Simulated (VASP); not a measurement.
A run of VASP 6.6.1 is set up as follows.

Contents of INCAR:

```
PREC = Accurate
ENCUT = 520
EDIFF = 1E-6
ISMEAR = -1
SIGMA = 0.05
LREAL = False
LASPH = True
NELM = 150
ALGO = Normal
ISIF = 2
LWAVE = False
LCHARG = False
ISPIN = 2
MAGMOM = 2 2
LORBIT = 11
LMAXMIX = 4
GGA = PS
NBANDS = 20
```

KPOINTS

```
regular mesh
0
Gamma
  19 19 10
```

Contents of POSCAR:

```
Co
1.0
    2.5105760544      0.0000000000      0.0000000000
   -1.2552880272      2.1742226413      0.0000000000
    0.0000000000      0.0000000000      4.0773176236
Co
2
Direct
    0.3333333333      0.6666666667      0.2500000000
    0.6666666667      0.3333333333      0.7500000000
```

Potentials or basis: VASP PAW PBE potentials, release 64 (Co).

Launch:

```console
$ cat potpaw_PBE.64/Co/POTCAR > POTCAR
$ mpirun -np 1 vasp_std > vasp.out
```

(1) What does it give for the site moments?

(2) Estimate the pressure.

(3) What does it give for the net moment?

Results:

(1) Co +1.65 μB.

(2) -15.0 GPa.

(3) 3.25 μB per cell.

Caveat: the cell stands under tension; the PAW data sets were made with another functional, which shifts forces and pressure a little.

Time and hardware: a run of the PBEsol single point behind this (2 atoms in its input) needed 97 s (wall time) on one MPI rank of Intel Xeon 8481C. The host was shared with other jobs.
